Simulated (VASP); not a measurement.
# As4Se (P-43m) in VASP: relaxation of cell and atoms with PBE

Aim: the relaxation of cell and atoms of As4Se with PBE.

Program: VASP 6.6.1. These are calculated values, not measurements. Logs are shortened: lines on timing, memory, paths and dates and some standing lists are left out, and cuts for length are marked.

### Step 1. The cell of the first run

The structure is cubic, space group P-43m (No. 215). Conventional cell: a = 5.131 Å, b = 5.131 Å, c = 5.131 Å, α = 90.00°, β = 90.00°, γ = 90.00°. Within 2.9 Å of As (site symmetry 3m) lie 1 Se at 2.22 Å. Within 2.9 Å of Se (site symmetry -43m) lie 4 As at 2.22 Å.

The cell was generated, and may not be a known phase.

### Step 2. Relaxation of cell and atoms, PBE

Input file INCAR:

```
SYSTEM = As4Se
  PREC = Accurate
  ENCUT = 500
  EDIFF = 1E-7
  ISMEAR = 0
  SIGMA = 0.2
  LREAL = .FALSE.
  LASPH = .TRUE.
  NELM = 120
  ALGO = Normal
  ISIF = 3
  LWAVE = .FALSE.
  LCHARG = .FALSE.
  GGA = PE
  IBRION = 2
  NSW = 36
  EDIFFG = -0.08
  GGA_COMPAT = .FALSE.
  NELMIN = 4
```

Input file KPOINTS:

```
Automatic mesh
0
G
  3 3 3
  0 0 0
```

Input file POSCAR:

```
As4Se
1.0
    5.1307377600      0.0000000000      0.0000000000
    0.0000000000      5.1307377600      0.0000000000
    0.0000000000      0.0000000000      5.1307377600
As Se
4 1
Direct
    0.2500000000      0.2500000000      0.2500000000
    0.7500000000      0.7500000000      0.2500000000
    0.2500000000      0.7500000000      0.7500000000
    0.7500000000      0.2500000000      0.7500000000
    0.0000000000      0.0000000000      0.0000000000
```

Potentials or basis: VASP PAW PBE potentials, release 64 (As, Se).

Started as:

```console
cat potpaw_PBE.64/As/POTCAR potpaw_PBE.64/Se/POTCAR > POTCAR
mpirun -np 1 vasp_std > vasp.out
```

OUTCAR:

```text
SYSTEM = As4Se
   PREC = Accurate
   ENCUT = 500
   EDIFF = 1E-7
   ISMEAR = 0
   LREAL = .FALSE.
   LASPH = .TRUE.
   NELM = 120
   ISIF = 3
   GGA = PE
   IBRION = 2
   NSW = 36
   EDIFFG = -0.08
   NELMIN = 4

 ion  position               nearest neighbor table
   1  0.250  0.250  0.250-   5 2.22
   2  0.750  0.750  0.250-   5 2.22
   3  0.250  0.750  0.750-   5 2.22
   4  0.750  0.250  0.750-   5 2.22
   5  0.000  0.000  0.000-   1 2.22   2 2.22   3 2.22   4 2.22

  LATTYP: Found a simple cubic cell.
 ALAT       =     5.1307377600

  Lattice vectors:

 A1 = (   5.1307377600,   0.0000000000,   0.0000000000)
 A2 = (   0.0000000000,   5.1307377600,   0.0000000000)
 A3 = (   0.0000000000,   0.0000000000,   5.1307377600)

Analysis of symmetry for initial positions (statically):
=====================================================================
 Subroutine PRICEL returns:
 Original cell was already a primitive cell.

 Routine SETGRP: Setting up the symmetry group for a
 simple cubic supercell.

 Subroutine GETGRP returns: Found 24 space group operations
 (whereof 24 operations were pure point group operations)
 out of a pool of 48 trial point group operations.

The static configuration has the point symmetry T_d .

Analysis of symmetry for dynamics (positions and initial velocities):
=====================================================================
 Subroutine PRICEL returns:
 Original cell was already a primitive cell.

 Routine SETGRP: Setting up the symmetry group for a
 simple cubic supercell.

 Subroutine GETGRP returns: Found 24 space group operations
 (whereof 24 operations were pure point group operations)
 out of a pool of 48 trial point group operations.

The dynamic configuration has the point symmetry T_d .

 Subroutine INISYM returns: Found 24 space group operations
 (whereof 24 operations are pure point group operations),
 and found     1 'primitive' translations

----------------------------------------------------------------------------------------

                                     Primitive cell

  volume of cell :     135.0640

  direct lattice vectors                    reciprocal lattice vectors
     5.130737760  0.000000000  0.000000000     0.194903744  0.000000000  0.000000000
     0.000000000  5.130737760  0.000000000     0.000000000  0.194903744  0.000000000
     0.000000000  0.000000000  5.130737760     0.000000000  0.000000000  0.194903744

  length of vectors
     5.130737760  5.130737760  5.130737760     0.194903744  0.194903744  0.194903744

  position of ions in fractional coordinates (direct lattice)
     0.250000000  0.250000000  0.250000000
     0.750000000  0.750000000  0.250000000
     0.250000000  0.750000000  0.750000000
     0.750000000  0.250000000  0.750000000
     0.000000000  0.000000000  0.000000000

  ion indices of the primitive-cell ions
   primitive index   ion index
                 1           1
                 2           2
                 3           3
                 4           4
                 5           5

----------------------------------------------------------------------------------------

 KPOINTS: Automatic mesh

Automatic generation of k-mesh.
 Grid dimensions read from file:
 generate k-points for:    3    3    3

 Generating k-lattice:

  Cartesian coordinates                     Fractional coordinates (reciprocal lattice)
     0.064967915  0.000000000  0.000000000     0.333333333  0.000000000  0.000000000
     0.000000000  0.064967915  0.000000000     0.000000000  0.333333333  0.000000000
     0.000000000  0.000000000  0.064967915     0.000000000  0.000000000  0.333333333

  Length of vectors
     0.064967915  0.064967915  0.064967915

  Shift w.r.t. Gamma in fractional coordinates (k-lattice)
     0.000000000  0.000000000  0.000000000

 Subroutine IBZKPT returns following result:
 ===========================================

 Found      4 irreducible k-points:

 Following reciprocal coordinates:
            Coordinates               Weight
  0.000000  0.000000  0.000000      1.000000
  0.333333  0.000000  0.000000      6.000000
  0.333333  0.333333  0.000000     12.000000
  0.333333  0.333333  0.333333      8.000000
   k-points           NKPTS =      4   k-points in BZ     NKDIM =      4   number of bands    NBANDS=     17
   number of dos      NEDOS =    301   number of ions     NIONS =      5
   total plane-waves  NPLWV =  64000
   dimension x,y,z NGX =    40 NGY =   40 NGZ =   40
   dimension x,y,z NGXF=    80 NGYF=   80 NGZF=   80
   ions per type =               4   1
   NGX,Y,Z   is equivalent  to a cutoff of  12.96, 12.96, 12.96 a.u.
   NGXF,Y,Z  is equivalent  to a cutoff of  25.92, 25.92, 25.92 a.u.
 SYSTEM =  As4Se
   PREC   = accura    normal or accurate (medium, high low for compatibility)
   ISTART =      0    job   : 0-new  1-cont  2-samecut
   ICHARG =      2    charge: 1-file 2-atom 10-const
   ISPIN  =      1    spin polarized calculation?
   LNONCOLLINEAR =      F non collinear calculations
   LSORBIT =      F    spin-orbit coupling
   LASPH  =      T    aspherical Exc in radial PAW
   ENCUT  =  500.0 eV  36.75 Ry    6.06 a.u.   9.35  9.35  9.35*2*pi/ulx,y,z
   NELM   =    120;   NELMIN=  4; NELMDL= -5     # of ELM steps
   EDIFF  = 0.1E-06   stopping-criterion for ELM
   LREAL  =      F    real-space projection
   EDIFFG = -.8E-01   stopping-criterion for IOM
   NSW    =     36    number of steps for IOM
   IBRION =      2    ionic relax: 0-MD 1-quasi-New 2-CG
   NFREE  =      1    steps in history (QN), initial steepest desc. (CG)
   ISIF   =      3    stress and relaxation
   ISYM   =      2    0-nonsym 1-usesym 2-fastsym
   POTIM  = 0.5000    time-step for ionic-motion
   TEBEG  =    0.0;   TEEND  =   0.0 temperature during run
   PSTRESS=    0.0 pullay stress
   NELECT =      26.0000    total number of electrons
   NUPDOWN=      -1.0000    fix difference up-down
   EMIN   =  10.00;   EMAX   =-10.00  energy-range for DOS
   EFERMI =   0.00;   METHOD = LEGACY
   ISMEAR =     0;   SIGMA  =   0.20  broadening in eV -4-tet -1-fermi 0-gaus
   EFERMI_NEDOS =   21; number of points for ismear=-14 and -15
   IALGO  =     38    algorithm
   IMIX   =      4    mixing-type and parameters
     AMIX     =   0.40;   BMIX     =  1.00
     AMIX_MAG =   1.60;   BMIX_MAG =  1.00
  volume/ion in A,a.u.               =      27.01       182.29
  Fermi-wavevector in a.u.,A,eV,Ry     =   0.945263  1.786289 12.157114  0.893523
  Thomas-Fermi vector in A             =   2.073148
   LORBIT       =      0    0 simple, 1 ext, 2 COOP (PROOUT), +10 PAW based schemes
   GGA     = PE    functional components
   LHFCALC =     F    Hartree Fock is set to
   AEXX    =    0.0000 exact exchange contribution
   IVDW    =     0    specifies the selected vdW correction
   LEPSILON=     F    determine dielectric tensor
   LRPA    =     F    only Hartree local field effects (RPA)
 conjugate gradient relaxation of ions
 non-spin polarized calculation
 Gauss-broadening in eV      SIGMA  =   0.20
  energy-cutoff  :      500.00
  volume of cell :      135.06
 maximum number of plane-waves:      3451
 NGX is ok and might be reduce to    40

--------------------------------------- Ionic step        1  -------------------------------------------

 number of electron      26.0000004 magnetization

 Free energy of the ion-electron system (eV)
  ---------------------------------------------------
  ext. energy  EPLUGINS =         0.00000000
  ---------------------------------------------------
  free energy    TOTEN  =       -16.04398362 eV

  energy without entropy =      -15.86173492  energy(sigma->0) =      -15.95285927

------------------------ aborting loop because EDIFF is reached ----------------------------------------

  FORCE on cell =-STRESS in cart. coord.  units (eV):
  Direction    XX          YY          ZZ          XY          YZ          ZX
  --------------------------------------------------------------------------------------
  -------------------------------------------------------------------------------------
  Total        4.7207152      4.7207152      4.7207152     -0.0000000      0.0000000     -0.0000000
  in kB       55.9988272     55.9988272     55.9988272     -0.0000000      0.0000000     -0.0000000
  external PRESSURE =      55.9988272 kB  Pullay stress =       0.0000000 kB
[... 98 lines left out ...]
  FREE ENERGIE OF THE ION-ELECTRON SYSTEM (eV)
  ---------------------------------------------------
  free  energy   TOTEN  =       -17.0291947033 eV

  energy  without entropy=      -16.8558693919  energy(sigma->0) =      -16.94253205

 E-fermi :   5.4170     XC(G=0): -10.2302

 val. band max:        5.3819198849   @ k =   0.3333   0.3333   0.0000
 cond. band min:       5.4855820793   @ k =   0.3333   0.3333   0.3333
 fundamental gap:      0.1036621944
 Fermi energy:         5.4169651569

 k-point     1 :       0.0000    0.0000    0.0000
  band No.  band energies     occupation
      1     -10.3911      2.00000
      2      -7.2510      2.00000
      3      -4.3672      2.00000
      4      -4.3672      2.00000
      5      -4.3672      2.00000
      6       1.1085      2.00000
[... 9 lines left out ...]
     16       6.4023      0.00000
     17       6.4023      0.00000
[... 43 lines left out ...]
      1      -9.4455      2.00000
      2      -7.7882      2.00000
      3      -5.1057      2.00000
      4      -5.1057      2.00000
      5      -4.3419      2.00000
      6      -0.3528      2.00000
[... 9 lines left out ...]
     16       7.6230      0.00000
     17       7.9402      0.00000

[... ionic steps 4 to 17 ...]

--------------------------------------- Ionic step       18  -------------------------------------------

 number of electron      26.0000007 magnetization

------------------------ aborting loop because EDIFF is reached ----------------------------------------

  FORCE on cell =-STRESS in cart. coord.  units (eV):
  Direction    XX          YY          ZZ          XY          YZ          ZX
  --------------------------------------------------------------------------------------
  -------------------------------------------------------------------------------------
  Total        1.7605493      1.7605493      1.7605493     -0.0000000      0.0000000      0.0000000
  in kB       20.0022147     20.0022147     20.0022147     -0.0000000      0.0000000      0.0000000
  external PRESSURE =      20.0022147 kB  Pullay stress =       0.0000000 kB
[... 63 lines left out ...]
  energy  without entropy=      -19.2911389053  energy(sigma->0) =      -19.38708244

--------------------------------------- Ionic step       20  -------------------------------------------

 number of electron      26.0000003 magnetization

 Free energy of the ion-electron system (eV)
  ---------------------------------------------------
  ext. energy  EPLUGINS =         0.00000000
  ---------------------------------------------------
  free energy    TOTEN  =       -19.49820676 eV

  energy without entropy =      -19.30060182  energy(sigma->0) =      -19.39940429

 E-fermi :   1.7263     XC(G=0):  -8.5061

 val. band max:        1.5783890831   @ k =   0.0000   0.0000   0.0000
 cond. band min:       1.7305467144   @ k =   0.3333   0.3333   0.0000
 fundamental gap:      0.1521576313
 Fermi energy:         1.7263453283

 k-point     1 :       0.0000    0.0000    0.0000
  band No.  band energies     occupation
      1     -11.9848      2.00000
      2      -9.9192      2.00000
      3      -7.0067      2.00000
      4      -7.0067      2.00000
      5      -7.0067      2.00000
      6      -1.6572      2.00000
[... 9 lines left out ...]
     16       4.0402      0.00000
     17       4.0402      0.00000
[... 90 lines left out ...]
  FREE ENERGIE OF THE ION-ELECTRON SYSTEM (eV)
  ---------------------------------------------------
  free  energy   TOTEN  =       -19.4982067644 eV

  energy  without entropy=      -19.3006018228  energy(sigma->0) =      -19.39940429

 reached required accuracy - stopping structural energy minimisation
```

Wall time 4.9 min (1 thread of Intel Xeon (Emerald Rapids), shared host); peak memory 0.24 GiB.

Results:

* Free energy: -19.4982 eV
* Relaxed volume: 29.45 Å³/atom
* Relaxed cell: a = 5.280 Å, b = 5.280 Å, c = 5.280 Å, α = 90.00°, β = 90.00°, γ = 90.00°
* Space group after relaxing (to 0.1 Å): P-43m (No. 215)
* Energy gained by relaxing: 690.8 meV/atom
* Ionic steps: 20
* Pressure after relaxing: -0.3 GPa
* Band gap on the k mesh: zero (bands 13 and 14 overlap by 0.24 eV)

The path:
```
step  energy change (eV)  largest force (eV/Å)  pressure (GPa)  volume (Å³)
   1              0.0000                3.3256            5.60       135.06
   2             -0.9494                0.6710           -5.98       154.37
   3             -0.9852                0.8920           -4.81       150.55
   4             -1.6874                1.0718           -4.21       137.62
   5             -2.3776                0.1324           12.09       103.33
   6             -2.4813                1.2439           -0.19       120.26
   7             -2.6655                0.8537            4.34       111.58
   8             -2.8082                0.3892            6.47       112.42
   9             -2.8334                0.0525            5.31       112.18
  10             -3.0142                0.4765           -0.63       125.53
  11             -3.0144                0.4432           -0.46       124.97
  12             -3.0715                0.6657            0.06       126.63
  13             -3.3283                0.4863            1.17       131.69
  14             -3.0005                2.7297            6.46       142.21
  15             -3.3925                0.0052            1.95       134.05
  16             -3.3983                0.2434            2.32       135.07
  17             -3.4101                0.3349            2.19       136.80
  18             -3.4174                0.5765            2.00       141.02
  19             -3.4390                0.3825            1.26       142.90
  20             -3.4542                0.0246           -0.26       147.23
```

Final structure:
```cif
data_structure
_symmetry_space_group_name_H-M 'P 1'
_symmetry_Int_Tables_number 1
_cell_length_a 5.2804
_cell_length_b 5.2804
_cell_length_c 5.2804
_cell_angle_alpha 90.000
_cell_angle_beta 90.000
_cell_angle_gamma 90.000
_cell_volume 147.23
loop_
_atom_site_label
_atom_site_type_symbol
_atom_site_fract_x
_atom_site_fract_y
_atom_site_fract_z
_atom_site_occupancy
As1 As 0.33066 0.33066 0.33066 1
As2 As 0.66934 0.66934 0.33066 1
As3 As 0.33066 0.66934 0.66934 1
As4 As 0.66934 0.33066 0.66934 1
Se1 Se 0.00000 0.00000 0.00000 1
```

Caveat: the k points lie up to 0.40 Å⁻¹ apart in the final cell.

The gap in the log of VASP goes by the Fermi energy; the results here count the filled bands.